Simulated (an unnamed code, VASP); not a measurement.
Two plane-wave programs on Al2Pt

```
Al Pt
1.0
     0.00000    2.98455    2.95500
     2.98455    0.00000    2.95500
     2.98455    2.98455    0.00000
Al Pt
2 1
Cartesian
  1.4923 1.4923 1.4775
  4.4768 4.4768 4.4325
  0.0000 0.0000 0.0000
```

Change from the starting cell: equal xx and yy strain of +1 %, PAW files.

Alike in both runs: task electric field gradients; functional LDA; k mesh 12 × 12 × 12; occupations fermi-dirac, width 0.08 eV; no spin polarisation.

|  | VASP | unnamed code |
| --- | --- | --- |
| version | VASP 6.6.1 | unnamed code |
| potentials or method | VASP PAW LDA potentials, release 64 (Al, Pt) | PAW with the unnamed code's default frozen-core files, scalar-relativistic |
| plane-wave cutoff (eV) | 520 | 420 |
| valence electrons in the cell | 16 | 24 |

The unnamed code gave:

- pressure (GPa): -6.4
- traceless stress, the component that is largest in VASP (GPa): 0.46
- size of Vzz on the site where it differs most (V/Å²): 8.2

Q: Which values does VASP return?

A: Pressure (GPa): -6.1; traceless stress, the component that is largest in VASP (GPa): 0.46; size of Vzz on the site where it differs most (V/Å²): 12.3.

LDA's correlation is that of Perdew and Zunger in VASP and of Perdew and Wang (1992) in the unnamed code. VASP's potentials hold 16 valence electrons a cell and the unnamed code's 24, so a difference there can come from the potentials and not from the codes.

Spin-orbit coupling is off throughout.

How long it took:

- unnamed code: 11 s of wall time on 1 thread of an Arm Neoverse V1, started by `dft run input.yaml --threads 1 --pin off --max-ram 4096MiB --backend cpu --events-out ev --progress --plain --runs-dir out`.

Each run was timed once on a host shared with other jobs, which can slow it. A time includes anything else that the run computed. The unnamed code was a development build. These times show the scale of the cost.
